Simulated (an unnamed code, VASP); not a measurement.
B5N in VASP and in the unnamed code

```
CELL_PARAMETERS angstrom
0.00000 2.90751 2.90751
2.90751 0.00000 2.90751
2.90751 2.90751 0.00000
ATOMIC_POSITIONS crystal
B 0.62475 0.12574 0.62475
B 0.25000 0.25000 0.25000
B 0.12574 0.62475 0.62475
B 0.62475 0.62475 0.62475
B 0.62475 0.62475 0.12574
N 0.00000 0.00000 0.00000
```

Change from the starting cell: species swapped into the Be5Au type (F-43m, No. 216).

Alike in both runs: task relaxation of cell and atoms; functional PBE; k mesh 6 × 6 × 6; occupations gaussian, width 0.1 eV; no spin polarisation.

|  | VASP | unnamed code |
| --- | --- | --- |
| version | VASP 6.6.1 | unnamed code |
| potentials or method | VASP PAW PBE potentials, release 64 (B, N), cutoff 600 eV | scalar-relativistic, plane waves, PAW |
| valence electrons in the cell | 20 | 20 |

```tsv
	VASP	unnamed code	unnamed code less VASP
gap on the k mesh at the Fermi level, each at its own relaxed structure (eV)	none	none	-
relaxed volume (Å³/atom)	6.43	6.45	+0.018
relaxed cell length with the largest relative difference (Å)	3.793	3.797	+0.0036
```

A gap of «none» marks a metal or a gap that the smearing closes.

Noted on VASP's run: the volume moved by over 15 %; too few bands were computed for a metal, which touches its energy and stress.

Time and hardware:

|  | VASP | unnamed code |
| --- | --- | --- |
| wall time | not given | 12 s |
| run on | 1 core | 1 thread |
| processor | Intel Xeon 8259CL | Arm Neoverse V1 |
| launch command | `mpirun -np 1 vasp_std > vasp.out` | `dft run input.yaml --threads 1 --pin off --max-ram 2560MiB --backend cpu --events-out ev --progress --plain --runs-dir out` |

Each run was timed once on a host shared with other jobs, which can slow it. The unnamed code's time covers its whole relaxation, of 8 steps. The unnamed code was a development build. These times show the scale of the cost.
